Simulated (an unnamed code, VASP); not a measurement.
**Two plane-wave programs on AlN**

```
Al N
1.0
     3.22115    0.00000    0.00000
    -1.61058    2.78960    0.00000
     0.00000    0.00000    4.03221
Al N
2 2
Direct
  0.33333 0.66667 0.77734
  0.66667 0.33333 0.27734
  0.33333 0.66667 0.19733
  0.66667 0.33333 0.69733
```

Change from the starting cell: mode 4 frozen in at -0.216 Å, equal normal strain along x, y and z -0.0167.

Alike in both runs: task single point; functional LDA; k mesh 9 × 9 × 6; occupations gaussian, width 0.05 eV; no spin polarisation.

|  | VASP | unnamed code |
| --- | --- | --- |
| version | VASP 6.6.1 | unnamed code |
| potentials or method | VASP PAW LDA potentials, release 64 (Al, N), cutoff 520 eV | scalar-relativistic, plane waves, PAW |
| valence electrons in the cell | 16 | 16 |

```tsv
	VASP	unnamed code	unnamed code less VASP
gap on the k mesh at the Fermi level (eV)	4.40	4.40	-0.001
least direct gap on the mesh (eV)	4.40	4.40	-0.001
pressure (GPa)	28.7	27.6	-1.14
traceless stress, the component that is largest in VASP (GPa)	46.37	45.58	-0.790
rms of the force components (eV/Å)	2.217	2.160	-0.0571
```

LDA's correlation is that of Perdew and Zunger in VASP and of Perdew and Wang (1992) in the unnamed code. Atom by atom the forces differ by 0.057 eV/Å (rms over components).

Run times:

- unnamed code: 0.97 s of wall time on 1 thread of an AMD EPYC 9R45 (Zen 5), started by `dft run input.yaml --threads 1 --pin off --max-ram 2048MiB --backend cpu --events-out ev --progress --plain --runs-dir out`.

Each time is that of a single run on a host shared with other jobs, which can slow it. A run may also have computed things that aren't shown. The unnamed code was a development build. These times show the scale of the cost.
